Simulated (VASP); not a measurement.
The system is SnS.

```
CELL_PARAMETERS angstrom
11.20000 0.00000 0.00000
0.00000 3.98700 0.00000
0.00000 0.00000 4.33400
ATOMIC_POSITIONS crystal
Sn 0.88060 0.75000 0.88020
Sn 0.61940 0.25000 0.38020
Sn 0.38060 0.75000 0.61980
Sn 0.11940 0.25000 0.11980
S 0.14920 0.75000 0.52070
S 0.35080 0.25000 0.02070
S 0.64920 0.75000 0.97930
S 0.85080 0.25000 0.47930
```

Base run:

- Program: VASP 6.6.1
- Functional: PBEsol
- Potentials or basis: VASP PAW PBE potentials, release 64 (Sn_d, S)
- Cutoff: 500 eV
- k mesh: 3 × 7 × 6
- Occupations: fermi-dirac, width 0.05 eV
- Spin: no spin polarisation

Its results: band gap on the k mesh 0.89 eV (least direct gap 0.94 eV); pressure -0.8 GPa; largest force 0.073 eV/Å.

Problem. The run is repeated on the same cell with these changes: functional from PBEsol to BLYP. What comes out?

Solution. Band gap on the k mesh 1.10 eV (least direct gap 1.20 eV); pressure 6.7 GPa; largest force 0.204 eV/Å.

BLYP binds less tightly than PBEsol, so the same cell stands under more pressure.

Caveats: the PAW data sets were made with another functional, which shifts forces and pressure a little; spin-orbit coupling is left out, which moves the levels of the heavy elements; the cell stands under pressure (at least some runs).

A k mesh can miss the band edges.

Wall times with 8 atoms in the input: BLYP single point, 6.8 min; PBEsol single point, 7 min. They ran on one MPI rank of virtual AMD Turin. Launch command: `mpirun -np 1 vasp_std > vasp.out`. The times give a sense of scale, and aren't a controlled comparison. The hosts were shared with other jobs, which can slow a run.
